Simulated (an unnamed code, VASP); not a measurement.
# One calculation of B2Te3, two programs

File INCAR:

```
PREC = Accurate
ENCUT = 600
EDIFF = 1E-6
ISMEAR = 0
SIGMA = 0.1
LREAL = F
LASPH = T
NELM = 100
ALGO = Normal
ISIF = 3
LWAVE = F
LCHARG = F
GGA = PE
IBRION = 2
NSW = 90
EDIFFG = -0.04
```

The input KPOINTS:

```
regular mesh
0
Gamma
  6 6 2
```

Contents of POSCAR:

```
B2Te3
1.0
    3.2391309100      0.0000000000      0.0000000000
   -1.6195654600      2.8051696500      0.0000000000
    0.0000000000      0.0000000000      7.8514408900
B Te
2 3
Direct
    0.3333333300      0.6666666700      0.5000000000
    0.6666666700      0.3333333300      0.5000000000
    0.3705962100      0.0000000000      0.0000000000
    0.0000000000      0.3705962100      0.0000000000
    0.6294037900      0.6294037900      0.0000000000
```

Input for the unnamed code:

```yaml
crystal:
  lattice:
    - [3.23913091, 0.0, 0.0]
    - [-1.61956546, 2.80516965, 0.0]
    - [0.0, 0.0, 7.85144089]
  atoms:
    - { symbol: B, position: [0.33333333, 0.66666667, 0.5] }
    - { symbol: B, position: [0.66666667, 0.33333333, 0.5] }
    - { symbol: Te, position: [0.37059621, 0.0, 0.0] }
    - { symbol: Te, position: [0.0, 0.37059621, 0.0] }
    - { symbol: Te, position: [0.62940379, 0.62940379, 0.0] }
basis:
  ecutwfc: 420
kpoints:
  mp_grid: { grid: [6, 6, 2] }
hamiltonian:
  xc: pbe
scf:
  occupations: { method: gaussian, width: 0.1 }
  lower_state_search: "off"
output:
  forces: true
  stress: true
  eigenvalues: true
relax:
  adjacent_minimum: "off"
  f_tol: 0.04
  max_steps: 70
  cell: { stress_tol: 0.4 }
```

Alike in both runs: task relaxation of cell and atoms; functional PBE; k mesh 6 × 6 × 2; occupations gaussian, width 0.1 eV; no spin polarisation.

|  | VASP | unnamed code |
| --- | --- | --- |
| version | VASP 6.6.1 | unnamed code |
| potentials or method | VASP PAW PBE potentials, release 64 (B, Te), cutoff 600 eV | scalar-relativistic, plane waves, PAW |
| valence electrons in the cell | 24 | 54 |

|  | VASP | unnamed code | unnamed code less VASP |
| --- | --- | --- | --- |
| gap on the k mesh at the Fermi level, each at its own relaxed structure (eV) | none | none | - |
| relaxed volume (Å³/atom) | 24.27 | 25.09 | +0.822 |
| relaxed length of the cell vector where the two differ most in proportion (Å) | 5.813 | 5.919 | +0.1054 |

A gap of «none» marks a metal or a gap that the smearing closes. VASP's potentials hold 24 valence electrons a cell and the unnamed code's 54, so a difference there can come from the potentials and not from the codes.

The k mesh is coarse, so the values compare programs but aren't converged. Neither program's run includes spin-orbit coupling. Noted on VASP's run: the volume moved by over 15 %.

Time and hardware:

- unnamed code: 96 s of wall time on 1 thread of an AMD EPYC 7B13 (Zen 3), started by `dft run input.yaml --threads 1 --pin off --max-ram 2048MiB --backend cpu --events-out ev --progress --plain --runs-dir out`.

Each time is that of a single run on a shared host, so it is rough. The unnamed code's time covers its whole relaxation, of 35 steps. The unnamed code was a development build. These times show the scale of the cost.
